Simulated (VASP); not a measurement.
A run of VASP 6.6.1 is set up as follows.

INCAR

```
SYSTEM = Zn
PREC = Accurate
ENCUT = 500
EDIFF = 1E-6
ISMEAR = 0
SIGMA = 0.1
LREAL = .False.
LASPH = .True.
NELM = 120
ALGO = Normal
ISIF = 2
LWAVE = .False.
LCHARG = .False.
GGA = PS
NBANDS = 19
GGA_COMPAT = .False.
```

The input KPOINTS:

```
regular mesh
0
Gamma
  6 6 6
  0 0 0
```

POSCAR

```
Zn
1.0
    0.0000000000      2.5878309705      2.5878309705
    2.5878309705      0.0000000000      2.5878309705
    2.5878309705      2.5878309705      0.0000000000
Zn
2
Direct
    0.5000000000      0.5000000000      0.5000000000
    0.7500000000      0.7500000000      0.7500000000
```

Potentials or basis: VASP PAW PBE potentials, release 64 (Zn).

The run is started by

```bash
$ cat potpaw_PBE.64/Zn/POTCAR > POTCAR
$ mpirun -np 1 vasp_std > vasp.out
```

Question: Estimate the band gap on the k mesh.

Answer: Zero (bands 12 and 13 overlap by 8.34 eV).

Question: What does it give for the pressure?

Answer: 19.5 GPa.

Caveat: the cell stands under pressure; the PAW data sets were made with another functional, which shifts forces and pressure a little.

Timing: the PBEsol single point behind this (2 atoms in its input) took 11 s on one MPI rank of Intel Xeon 8481C. The host was shared, so the time is rough.
